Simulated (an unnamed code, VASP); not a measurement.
## WS2 in VASP and in the unnamed code

```
CELL_PARAMETERS angstrom
1.57900 0.91164 6.28660
-1.57900 0.91164 6.28660
0.00000 -1.82327 6.28660
ATOMIC_POSITIONS crystal
W 0.00000 0.00000 0.00000
S 0.75030 0.75030 0.75030
S 0.58100 0.58100 0.58100
```

Change from the starting cell: zz strain of +2 %, PAW files.

Alike in both runs: task electric field gradients; functional PBEsol; k mesh 15 × 15 × 15; occupations fermi-dirac, width 0.03 eV; no spin polarisation.

```csv
,VASP,unnamed code
version,VASP 6.6.1,unnamed code
potentials or method,"VASP PAW PBE potentials, release 64 (W_sv, S)","PAW with the unnamed code's default frozen-core files, scalar-relativistic"
plane-wave cutoff (eV),400,420
valence electrons in the cell,26,26
```

|  | VASP | unnamed code | unnamed code less VASP |
| --- | --- | --- | --- |
| pressure (GPa) | -3.9 | -4.0 | -0.11 |
| traceless stress, the component that is largest in VASP (GPa) | -1.84 | -1.87 | -0.029 |
| rms of the force components (eV/Å) | 0.381 | 0.388 | +0.0070 |
| size of Vzz on the site where it differs most (V/Å²) | 139.8 | 155.2 | +15.40 |

VASP's potentials were made for PBE, not for PBEsol. Atom by atom the forces differ by 0.009 eV/Å (rms over components).

Spin-orbit coupling is off throughout.

Time and hardware:

|  | VASP | unnamed code |
| --- | --- | --- |
| wall time | not given | 15 s |
| run on | 1 core | 1 thread |
| processor | virtual AMD Turin | Intel Xeon 6975P-C (Granite Rapids) |
| launch command | `mpirun -np 1 vasp_std > vasp.out` | `dft run input.yaml --threads 1 --pin off --max-ram 4096MiB --backend cpu --events-out ev --progress --plain --runs-dir out` |

Each time is that of a single run on a shared host, so it is rough. A run may also have computed things that aren't shown. The unnamed code was a development build.
